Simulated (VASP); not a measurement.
# AlAs (F-43m) in VASP: notebook

The runs below take AlAs through relaxation of cell and atoms, single point, with PBEsol, r2SCAN.

Everything below comes from runs of VASP 6.6.1. Logs are shortened: lines on timing, memory, paths and dates and some standing lists are left out, and cuts for length are marked.

**1. The cell of the first run**

Symmetry: F-43m, No. 216, cubic system. The conventional cell has a = 5.661 Å, b = 5.661 Å, c = 5.661 Å, α = 90.00°, β = 90.00°, γ = 90.00°. Within 3.2 Å of As (site symmetry -43m) lie 4 Al at 2.45 Å. Within 3.2 Å of Al (site symmetry -43m) lie 4 As at 2.45 Å.

**2. Relaxation of cell and atoms, PBEsol, target pressure 5 GPa, at which the enthalpy is minimised**

Input file INCAR:

```
SYSTEM = AlAs
PREC     = Accurate       ! precision mode
ENCUT    = 500            ! plane-wave cutoff, eV
EDIFF    = 1E-7           ! SCF threshold, eV
ISMEAR   = -1             ! smearing method
SIGMA    = 0.05           ! smearing width, eV
LREAL    = .FALSE.        ! projectors in reciprocal space
LASPH    = .TRUE.         ! aspherical terms in the spheres
NELM     = 120            ! most SCF steps
ALGO     = Normal         ! electronic algorithm
ISIF     = 3              ! what is computed and relaxed
LWAVE    = .FALSE.        ! write WAVECAR
LCHARG   = .FALSE.        ! write CHGCAR
GGA      = PS             ! functional
IBRION   = 2              ! ionic algorithm
NSW      = 80             ! ionic steps
EDIFFG   = -0.02          ! ionic threshold
PSTRESS  = 50.0         
GGA_COMPAT= .FALSE.      
NELMIN   = 4
```

Input file KPOINTS:

```
Automatic mesh
0
G
  8 8 8
  0 0 0
```

Input file POSCAR:

```
AlAs
1.0
    0.0000000000      2.8304000000      2.8304000000
    2.8304000000      0.0000000000      2.8304000000
    2.8304000000      2.8304000000      0.0000000000
As Al
1 1
Direct
    0.7500000000      0.7500000000      0.7500000000
    0.0000000000      0.0000000000      0.0000000000
```

Potentials or basis: VASP PAW PBE potentials, release 64 (As, Al).

Launch:

```console
cat potpaw_PBE.64/As/POTCAR potpaw_PBE.64/Al/POTCAR > POTCAR
mpirun -np 1 vasp_std > vasp.out
```

OUTCAR:

```text
SYSTEM = AlAs
   PREC = Accurate
   ENCUT = 500
   EDIFF = 1E-7
   ISMEAR = -1
   LREAL = .FALSE.
   LASPH = .TRUE.
   NELM = 120
   ISIF = 3
   GGA = PS
   IBRION = 2
   NSW = 80
   EDIFFG = -0.02
   PSTRESS = 50.0
   NELMIN = 4

 ion  position               nearest neighbor table
   1  0.750  0.750  0.750-   2 2.45   2 2.45   2 2.45   2 2.45
   2  0.000  0.000  0.000-   1 2.45   1 2.45   1 2.45   1 2.45

  LATTYP: Found a face centered cubic cell.
 ALAT       =     5.6608000000

  Lattice vectors:

 A1 = (   0.0000000000,   2.8304000000,   2.8304000000)
 A2 = (   2.8304000000,   0.0000000000,   2.8304000000)
 A3 = (   2.8304000000,   2.8304000000,   0.0000000000)

Analysis of symmetry for initial positions (statically):
=====================================================================
 Subroutine PRICEL returns:
 Original cell was already a primitive cell.

 Routine SETGRP: Setting up the symmetry group for a
 face centered cubic supercell.

 Subroutine GETGRP returns: Found 24 space group operations
 (whereof 24 operations were pure point group operations)
 out of a pool of 48 trial point group operations.

The static configuration has the point symmetry T_d .

Analysis of symmetry for dynamics (positions and initial velocities):
=====================================================================
 Subroutine PRICEL returns:
 Original cell was already a primitive cell.

 Routine SETGRP: Setting up the symmetry group for a
 face centered cubic supercell.

 Subroutine GETGRP returns: Found 24 space group operations
 (whereof 24 operations were pure point group operations)
 out of a pool of 48 trial point group operations.

The dynamic configuration has the point symmetry T_d .

 Subroutine INISYM returns: Found 24 space group operations
 (whereof 24 operations are pure point group operations),
 and found     1 'primitive' translations

----------------------------------------------------------------------------------------

                                     Primitive cell

  volume of cell :      45.3496

  direct lattice vectors                    reciprocal lattice vectors
     0.000000000  2.830400000  2.830400000    -0.176653477  0.176653477  0.176653477
     2.830400000  0.000000000  2.830400000     0.176653477 -0.176653477  0.176653477
     2.830400000  2.830400000  0.000000000     0.176653477  0.176653477 -0.176653477

[... 88 lines left out ...]
   NFREE  =      1    steps in history (QN), initial steepest desc. (CG)
   ISIF   =      3    stress and relaxation
   ISYM   =      2    0-nonsym 1-usesym 2-fastsym
   POTIM  = 0.5000    time-step for ionic-motion
   TEBEG  =    0.0;   TEEND  =   0.0 temperature during run
   PSTRESS=   50.0 pullay stress
   NELECT =       8.0000    total number of electrons
   NUPDOWN=      -1.0000    fix difference up-down
   EMIN   =  10.00;   EMAX   =-10.00  energy-range for DOS
   EFERMI =   0.00;   METHOD = LEGACY
   ISMEAR =    -1;   SIGMA  =   0.05  broadening in eV -4-tet -1-fermi 0-gaus
   EFERMI_NEDOS =   21; number of points for ismear=-14 and -15
   IALGO  =     38    algorithm
   IMIX   =      4    mixing-type and parameters
     AMIX     =   0.40;   BMIX     =  1.00
     AMIX_MAG =   1.60;   BMIX_MAG =  1.00
  volume/ion in A,a.u.               =      22.67       153.02
  Fermi-wavevector in a.u.,A,eV,Ry     =   0.918150  1.735052 11.469706  0.843000
  Thomas-Fermi vector in A             =   2.043199
   LORBIT       =      0    0 simple, 1 ext, 2 COOP (PROOUT), +10 PAW based schemes
   GGA     = PS    functional components
   LHFCALC =     F    Hartree Fock is set to
   AEXX    =    0.0000 exact exchange contribution
   IVDW    =     0    specifies the selected vdW correction
   LEPSILON=     F    determine dielectric tensor
   LRPA    =     F    only Hartree local field effects (RPA)
 conjugate gradient relaxation of ions
 non-spin polarized calculation
  energy-cutoff  :      500.00
  volume of cell :       45.35
 maximum number of plane-waves:      1174
 NGX is ok and might be reduce to    30
   NGX = 15   NGY = 15   NGZ = 15

--------------------------------------- Ionic step        1  -------------------------------------------

 number of electron       8.0000000 magnetization

 Free energy of the ion-electron system (eV)
  ---------------------------------------------------
  ext. energy  EPLUGINS =         0.00000000
  ---------------------------------------------------
  free energy    TOTEN  =       -10.06354136 eV

  energy without entropy =      -10.06354133  energy(sigma->0) =      -10.06354135

------------------------ aborting loop because EDIFF is reached ----------------------------------------

  FORCE on cell =-STRESS in cart. coord.  units (eV):
  Direction    XX          YY          ZZ          XY          YZ          ZX
  --------------------------------------------------------------------------------------
  -------------------------------------------------------------------------------------
  Total        0.2317981      0.2317981      0.2317981     -0.0000000      0.0000000      0.0000000
  in kB        8.1893052      8.1893052      8.1893052     -0.0000000      0.0000000      0.0000000
  external PRESSURE =     -41.8106948 kB  Pullay stress =      50.0000000 kB
[... 63 lines left out ...]
--------------------------------------- Ionic step        3  -------------------------------------------

 number of electron       8.0000001 magnetization

 Free energy of the ion-electron system (eV)
  ---------------------------------------------------
  ext. energy  EPLUGINS =         0.00000000
  ---------------------------------------------------
  free energy    TOTEN  =       -10.02506589 eV

  energy without entropy =      -10.02506581  energy(sigma->0) =      -10.02506585

 E-fermi :   4.8541     XC(G=0):  -9.3875

 val. band max:        4.2325654992   @ k =   0.0000   0.0000   0.0000
 cond. band min:       5.4615183113   @ k =   0.5000   0.5000   0.0000
 fundamental gap:      1.2289528121
 Fermi energy:         4.8540695221

 k-point     1 :       0.0000    0.0000    0.0000
  band No.  band energies     occupation
      1      -7.9414      2.00000
      2       4.2326      1.99999
      3       4.2326      1.99999
      4       4.2326      1.99999
      5       6.6058      0.00000
      6       8.5803      0.00000
      7       8.5803      0.00000
      8       8.5803      0.00000
[... 243 lines left out ...]
 k-point    24 :      -0.3750    0.2500    0.1250
  band No.  band energies     occupation
      1      -6.1098      2.00000
      2      -1.2424      2.00000
      3       1.3901      2.00000
      4       2.5911      2.00000
      5       7.9411      0.00000
      6       8.4642      0.00000
      7      11.0732      0.00000
      8      12.0072      0.00000

 [... further k-points ...]
[... 5 lines left out ...]
  --------------------------------------------------------------------------------------
  -------------------------------------------------------------------------------------
  Total        1.3431665      1.3431665      1.3431665     -0.0000000     -0.0000000     -0.0000000
  in kB       49.8625603     49.8625603     49.8625603     -0.0000000     -0.0000000     -0.0000000
  external PRESSURE =      -0.1374397 kB  Pullay stress =      50.0000000 kB
[... 21 lines left out ...]
  energy  without entropy=      -10.0250658062  energy(sigma->0) =      -10.02506585

  enthalpy is  TOTEN    =        -8.6781971712 eV   P V=        1.3468687202

 reached required accuracy - stopping structural energy minimisation
```

It took 65 s on 1 thread of Intel Xeon 8259CL, shared host; peak memory 0.17 GiB.

Results:

* Free energy: -10.0251 eV
* Relaxed volume: 21.58 Å³/atom
* Relaxed cell: a = 3.937 Å, b = 3.937 Å, c = 3.937 Å, α = 60.00°, β = 60.00°, γ = 60.00°
* Space group after relaxing (to 0.1 Å): F-43m (No. 216)
* Energy change on relaxing (the run minimises the enthalpy): +19.2 meV/atom
* Ionic steps: 3
* Pressure after relaxing: 5.0 GPa
* Band gap on the k mesh: 1.23 eV (least direct gap 2.37 eV)

The path:
| step | energy change (eV) | largest force (eV/Å) | pressure (GPa) | volume (Å³) |
| --- | --- | --- | --- | --- |
| 1 | 0.0000 | 0.0000 | 0.82 | 45.35 |
| 2 | 0.1056 | 0.0000 | 8.72 | 41.58 |
| 3 | 0.0385 | 0.0000 | 4.99 | 43.16 |

Final structure:
```cif
data_structure
_symmetry_space_group_name_H-M 'P 1'
_symmetry_Int_Tables_number 1
_cell_length_a 3.9373
_cell_length_b 3.9373
_cell_length_c 3.9373
_cell_angle_alpha 60.000
_cell_angle_beta 60.000
_cell_angle_gamma 60.000
_cell_volume 43.16
loop_
_atom_site_label
_atom_site_type_symbol
_atom_site_fract_x
_atom_site_fract_y
_atom_site_fract_z
_atom_site_occupancy
As1 As 0.75000 0.75000 0.75000 1
Al1 Al 0.00000 0.00000 0.00000 1
```

Levels at points of the mesh, in eV from the valence-band top:
```tsv
k point	band 1	band 2	band 3	band 4	band 5	band 6	band 7	band 8
(0.00, 0.00, 0.00)	-12.17	0.00	0.00	0.00	2.37	4.35	4.35	4.35
(0.50, 0.00, 0.00)	-10.63	-5.83	-0.86	-0.86	2.27	4.66	4.66	7.67
(0.50, 0.50, 0.00)	-10.03	-5.62	-2.30	-2.30	1.23	2.22	10.66	10.66
```

Caveat: the cell is relaxed towards a set pressure, so the run minimises the enthalpy, not the energy; the PAW data sets were made with another functional, which shifts forces and pressure a little.

[end of part 1 of 3]
